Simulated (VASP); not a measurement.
ZrSn2S3:

```
Zr Sn S
1.0
    -3.21451    3.21451    7.00428
     3.21451   -3.21451    7.00428
     3.21451    3.21451   -7.00428
Zr Sn S
1 2 3
Direct
  0.50000 0.50000 0.00000
  0.75000 0.25000 0.50000
  0.25000 0.75000 0.50000
  0.18840 0.18840 0.00000
  0.81160 0.81160 0.00000
  0.00000 0.00000 0.00000
```

The cell was generated, and may not be a known phase.

| Item | Value |
| --- | --- |
| Program | VASP 6.6.1 |
| Task | relaxation of cell and atoms |
| Functional | PBE |
| Potentials or basis | VASP PAW PBE potentials, release 64 (Zr_sv, Sn_d, S) |
| Cutoff | 600 eV |
| k mesh | 4 × 4 × 4 |
| Occupations | gaussian, width 0.1 eV |
| Spin | no spin polarisation |

At the start: pressure -7.3 GPa; volume 48.25 Å³/atom.

**Question.** Where does the relaxation end?

**Answer.** Over 15 steps the energy falls by 1214.1 meV/atom and the volume is 25.94 Å³/atom (-46.2 %); space group I4/mmm (No. 139, to 0.1 Å) before and after.

Step by step:
```tsv
step	energy change (eV)	largest force (eV/Å)	pressure (GPa)	volume (Å³)
1	0.0000	0.0069	-7.27	289.50
2	-3.7726	0.5836	-6.54	207.12
3	-4.9921	1.2020	-2.31	167.64
4	-5.0466	1.4639	1.45	153.28
5	-5.0667	1.3698	-0.08	158.36
6	-5.2044	0.5838	0.24	155.93
7	-5.2248	0.2265	0.61	154.46
8	-5.3710	0.3442	0.19	154.61
9	-5.9790	0.6712	-1.27	154.56
10	-7.1966	0.5722	0.68	152.08
11	-7.2382	0.2565	0.35	156.70
12	-7.2676	0.1421	0.30	154.99
13	-7.2767	0.1913	-0.77	157.22
14	-7.2843	0.0195	-0.12	155.75
15	-7.2844	0.0372	-0.03	155.63
```

Final structure:
```yaml
crystal:
  lattice:
    - [-2.87575, 2.87575, 4.70467]
    - [2.87575, -2.87575, 4.70467]
    - [2.87575, 2.87575, -4.70467]
  atoms:
    - { symbol: Zr, position: [0.50000, 0.50000, 0.00000] }
    - { symbol: Sn, position: [0.75000, 0.25000, 0.50000] }
    - { symbol: Sn, position: [0.25000, 0.75000, 0.50000] }
    - { symbol: S, position: [0.24134, 0.24134, 0.00000] }
    - { symbol: S, position: [0.75866, 0.75866, 0.00000] }
    - { symbol: S, position: [0.00000, 0.00000, 0.00000] }
```

Caveat: the volume moved by over 15 % at a fixed basis, so the end points are rough.

Time and hardware: the PBE cell relaxation behind this (6 atoms in its input) needed 41 min of wall time on one MPI rank of Intel Xeon 6975P-C (Granite Rapids). Launch command: `mpirun -np 1 vasp_std > vasp.out`. The host was shared with other jobs.
